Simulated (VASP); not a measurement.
# Ag (Fm-3m) in VASP: single point with r2SCAN

Aim: the single point of Ag with r2SCAN.

Program: VASP 6.6.1. These are calculated values, not measurements. Logs are shortened: lines on timing, memory, paths and dates and some standing lists are left out, and cuts for length are marked.

### 1 The cell of the first run

The structure is cubic, space group Fm-3m (No. 225). Conventional cell: a = 4.104 Å, b = 4.104 Å, c = 4.104 Å, α = 90.00°, β = 90.00°, γ = 90.00°. Within 3.8 Å of Ag (site symmetry m-3m) lie 12 Ag at 2.90 Å.

### 2 Single point, r2SCAN

The input, POSCAR:

```
Ag
1.0
   -6.1565345400      6.1565345400      0.0000000000
   -6.1565345400      0.0000000000      6.1565345400
    0.0000000000      6.1565345400      6.1565345400
Ag
27
Direct
    0.0000000000      0.0000000000      0.0000000000
    0.3333333333      0.0000000000      0.0000000000
    0.0000000000      0.3333333333      0.0000000000
    0.0000000000      0.0000000000      0.3333333333
    0.6666666667      0.0000000000      0.0000000000
    0.3333333333      0.3333333333      0.0000000000
    0.3333333333      0.0000000000      0.3333333333
    0.0000000000      0.6666666667      0.0000000000
    0.0000000000      0.3333333333      0.3333333333
    0.0000000000      0.0000000000      0.6666666667
    0.6666666667      0.3333333333      0.0000000000
    0.6666666667      0.0000000000      0.3333333333
    0.3333333333      0.6666666667      0.0000000000
    0.3333333333      0.3333333333      0.3333333333
    0.3333333333      0.0000000000      0.6666666667
    0.0000000000      0.6666666667      0.3333333333
    0.0000000000      0.3333333333      0.6666666667
    0.6666666667      0.6666666667      0.0000000000
    0.6666666667      0.3333333333      0.3333333333
    0.6666666667      0.0000000000      0.6666666667
    0.3333333333      0.6666666667      0.3333333333
    0.3333333333      0.3333333333      0.6666666667
    0.0000000000      0.6666666667      0.6666666667
    0.6666666667      0.6666666667      0.3333333333
    0.6666666667      0.3333333333      0.6666666667
    0.3333333333      0.6666666667      0.6666666667
    0.6666666667      0.6666666667      0.6666666667
```

The input, INCAR.step1:

```
SYSTEM = Ag
PREC     = Accurate       ! precision mode
ENCUT    = 550            ! plane-wave cutoff, eV
ISMEAR   = 0              ! smearing method
SIGMA    = 0.1            ! smearing width, eV
LREAL    = .False.        ! projectors in reciprocal space
LASPH    = .True.         ! aspherical terms in the spheres
NELM     = 120            ! most SCF steps
NBANDS   = 168            ! bands
GGA      = PE             ! functional
ALGO     = Normal         ! electronic algorithm
EDIFF    = 1E-5           ! SCF threshold, eV
LWAVE    = .True.         ! write WAVECAR
LCHARG   = .False.        ! write CHGCAR
GGA_COMPAT= .False.      
KPAR     = 4
```

The input, INCAR.step2:

```
SYSTEM = Ag
PREC     = Accurate       ! precision mode
ENCUT    = 550            ! plane-wave cutoff, eV
EDIFF    = 1E-6           ! SCF threshold, eV
ISMEAR   = 0              ! smearing method
SIGMA    = 0.1            ! smearing width, eV
LREAL    = .False.        ! projectors in reciprocal space
LASPH    = .True.         ! aspherical terms in the spheres
NELM     = 120            ! most SCF steps
ALGO     = Normal         ! electronic algorithm
ISIF     = 2              ! what is computed and relaxed
LWAVE    = .False.        ! write WAVECAR
LCHARG   = .True.         ! write CHGCAR
METAGGA  = R2SCAN         ! meta-GGA
LMIXTAU  = .True.       
LVHAR    = .True.       
NBANDS   = 168            ! bands
ISTART   = 1            
GGA_COMPAT= .False.      
KPAR     = 4
```

The input, KPOINTS:

```
regular mesh
0
Gamma
  4 4 4
  0 0 0
```

Potentials or basis: VASP PAW PBE potentials, release 64 (Ag).

Started as:

```bash
> cat potpaw_PBE.64/Ag/POTCAR > POTCAR
> cp INCAR.step1 INCAR
> mpirun -np 4 vasp_std > vasp.out
> cp INCAR.step2 INCAR
> mpirun -np 4 vasp_std > vasp.out
```

OUTCAR:

```text
SYSTEM = Ag
   PREC = Accurate
   ENCUT = 550
   EDIFF = 1E-6
   ISMEAR = 0
   LREAL = .False.
   LASPH = .True.
   NELM = 120
   ISIF = 2
   METAGGA = R2SCAN
   ISTART = 1

 ion  position               nearest neighbor table
   1  0.000  0.000  0.000-   2 2.90   3 2.90   4 2.90   5 2.90   8 2.90  10 2.90  11 2.90  12 2.90
                            13 2.90  15 2.90  16 2.90  17 2.90
   2  0.333  0.000  0.000-   1 2.90   3 2.90   4 2.90   6 2.90   7 2.90  13 2.90  15 2.90  21 2.90
                            22 2.90  18 2.90  20 2.90   5 2.90
   3  0.000  0.333  0.000-   1 2.90   2 2.90   4 2.90   6 2.90   9 2.90  11 2.90  17 2.90  19 2.90
                            22 2.90  18 2.90  23 2.90   8 2.90
   4  0.000  0.000  0.333-   1 2.90   2 2.90   3 2.90   7 2.90   9 2.90  12 2.90  16 2.90  19 2.90
                            21 2.90  20 2.90  23 2.90  10 2.90
   5  0.667  0.000  0.000-   1 2.90   8 2.90  10 2.90  11 2.90  12 2.90  18 2.90  20 2.90  24 2.90
                            25 2.90   6 2.90   7 2.90   2 2.90
   6  0.333  0.333  0.000-   2 2.90   3 2.90   7 2.90   9 2.90  14 2.90  22 2.90   8 2.90   5 2.90
                            25 2.90  26 2.90  11 2.90  13 2.90
   7  0.333  0.000  0.333-   2 2.90   4 2.90   6 2.90   9 2.90  14 2.90  21 2.90   5 2.90  10 2.90
                            24 2.90  26 2.90  15 2.90  12 2.90
   8  0.000  0.667  0.000-   1 2.90   5 2.90  10 2.90  13 2.90  16 2.90  18 2.90  23 2.90  24 2.90
                            26 2.90   9 2.90   6 2.90   3 2.90
   9  0.000  0.333  0.333-   3 2.90   4 2.90   6 2.90   7 2.90  14 2.90  19 2.90   8 2.90  10 2.90
[... 43 lines left out ...]
 A1 = (  -6.1565345400,   6.1565345400,   0.0000000000)
 A2 = (  -6.1565345400,   0.0000000000,   6.1565345400)
 A3 = (   0.0000000000,   6.1565345400,   6.1565345400)

Analysis of symmetry for initial positions (statically):
=====================================================================
 Subroutine PRICEL returns following result:

  LATTYP: Found a face centered cubic cell.
 ALAT       =     4.1043563596

  Lattice vectors:

 A1 = (  -2.0521781798,   2.0521781798,   0.0000000000)
 A2 = (  -2.0521781798,   0.0000000000,   2.0521781798)
 A3 = (   0.0000000000,   2.0521781798,   2.0521781798)

  27 primitive cells build up your supercell.

 Routine SETGRP: Setting up the symmetry group for a
 face centered cubic supercell.

 Subroutine GETGRP returns: Found 48 space group operations
 (whereof 48 operations were pure point group operations)
 out of a pool of 48 trial point group operations.

The static configuration has the point symmetry O_h .

Analysis of symmetry for dynamics (positions and initial velocities):
=====================================================================
[... 112 lines left out ...]
   NELECT =     297.0000    total number of electrons
   NUPDOWN=      -1.0000    fix difference up-down
   EMIN   =  10.00;   EMAX   =-10.00  energy-range for DOS
   EFERMI =   0.00;   METHOD = LEGACY
   ISMEAR =     0;   SIGMA  =   0.10  broadening in eV -4-tet -1-fermi 0-gaus
   EFERMI_NEDOS =   21; number of points for ismear=-14 and -15
   IALGO  =     38    algorithm
   IMIX   =      4    mixing-type and parameters
     AMIX     =   0.40;   BMIX     =  1.00
     AMIX_MAG =   1.60;   BMIX_MAG =  1.00
  volume/ion in A,a.u.               =      17.29       116.65
  Fermi-wavevector in a.u.,A,eV,Ry     =   1.408145  2.661008 26.978610  1.982872
  Thomas-Fermi vector in A             =   2.530332
   LORBIT       =      0    0 simple, 1 ext, 2 COOP (PROOUT), +10 PAW based schemes
   METAGGA = R2SCAN    functional components
   LHFCALC =     F    Hartree Fock is set to
   AEXX    =    0.0000 exact exchange contribution
   IVDW    =     0    specifies the selected vdW correction
   LEPSILON=     F    determine dielectric tensor
   LRPA    =     F    only Hartree local field effects (RPA)
 non-spin polarized calculation
 Gauss-broadening in eV      SIGMA  =   0.10
  energy-cutoff  :      550.00
  volume of cell :      466.70
 maximum number of plane-waves:     13720
 NGX is ok and might be reduce to    70

 number of electron     297.0000008 magnetization

 Free energy of the ion-electron system (eV)
  ---------------------------------------------------
  ext. energy  EPLUGINS =         0.00000000
  ---------------------------------------------------
  free energy    TOTEN  =      -576.54564193 eV

  energy without entropy =     -576.50141702  energy(sigma->0) =     -576.52352947

 E-fermi :   8.1982     XC(G=0): -12.8712

 val. band max:        8.0113909819   @ k =   0.5000   0.5000   0.0000
 cond. band min:       8.2408422459   @ k =  -0.2500   0.5000   0.2500
 fundamental gap:      0.2294512640
 Fermi energy:         8.1981596235

 k-point     1 :       0.0000    0.0000    0.0000
  band No.  band energies     occupation
      1       0.3904      2.00000
      2       1.7554      2.00000
      3       1.7554      2.00000
      4       1.7554      2.00000
      5       1.7554      2.00000
      6       1.7554      2.00000
[... 1293 lines left out ...]
    159      10.4287      0.00000
    160      10.7076      0.00000
 [bands above 160 left out]

------------------------ aborting loop because EDIFF is reached ----------------------------------------

  FORCE on cell =-STRESS in cart. coord.  units (eV):
  Direction    XX          YY          ZZ          XY          YZ          ZX
  --------------------------------------------------------------------------------------
  -------------------------------------------------------------------------------------
  Total        0.8847893      0.8847893      0.8847893      0.0000000     -0.0000000     -0.0000000
  in kB        3.0374663      3.0374663      3.0374663      0.0000000     -0.0000000     -0.0000000
  external PRESSURE =       3.0374663 kB  Pullay stress =       0.0000000 kB

 VOLUME and BASIS-vectors are now :
 -----------------------------------------------------------------------------
  energy-cutoff  :      550.00
  volume of cell :      466.70
      direct lattice vectors                 reciprocal lattice vectors
    -6.156534540  6.156534540  0.000000000    -0.081214520  0.081214520 -0.081214520
    -6.156534540  0.000000000  6.156534540    -0.081214520 -0.081214520  0.081214520
     0.000000000  6.156534540  6.156534540     0.081214520  0.081214520  0.081214520

 POSITION                                       TOTAL-FORCE (eV/Angst)
 -----------------------------------------------------------------------------------
      0.00000      0.00000      0.00000         0.000000      0.000000     -0.000000
     -2.05218      2.05218      0.00000         0.000000     -0.000000      0.000000
     -2.05218      0.00000      2.05218        -0.000000     -0.000000      0.000000
      0.00000      2.05218      2.05218         0.000000     -0.000000     -0.000000
     -4.10436      4.10436      0.00000         0.000000     -0.000000     -0.000000
     -4.10436      2.05218      2.05218         0.000000      0.000000     -0.000000
[... 19 lines left out ...]
     -6.15653      6.15653      8.20871        -0.000000      0.000000     -0.000000
     -8.20871      8.20871      8.20871         0.000000      0.000000     -0.000000
 -----------------------------------------------------------------------------------
    total drift:                               -0.000000     -0.000000     -0.000000

  FREE ENERGIE OF THE ION-ELECTRON SYSTEM (eV)
  ---------------------------------------------------
  free  energy   TOTEN  =      -576.5456419256 eV

  energy  without entropy=     -576.5014170228  energy(sigma->0) =     -576.52352947
```

It took 39 min on 4 MPI ranks of Oxide Virtual Turin-like, shared host; peak memory 1 GiB.

What came out:

```yaml
Free_energy: -576.5456 eV
Pressure: 0.3 GPa
Band_gap_on_the_k_mesh: zero (an odd number of electrons rules out a gap without spin polarisation)
```

Caveat: the PAW data sets were made with another functional, which shifts forces and pressure a little.

The gap in the log of VASP goes by the Fermi energy; the results here count the filled bands.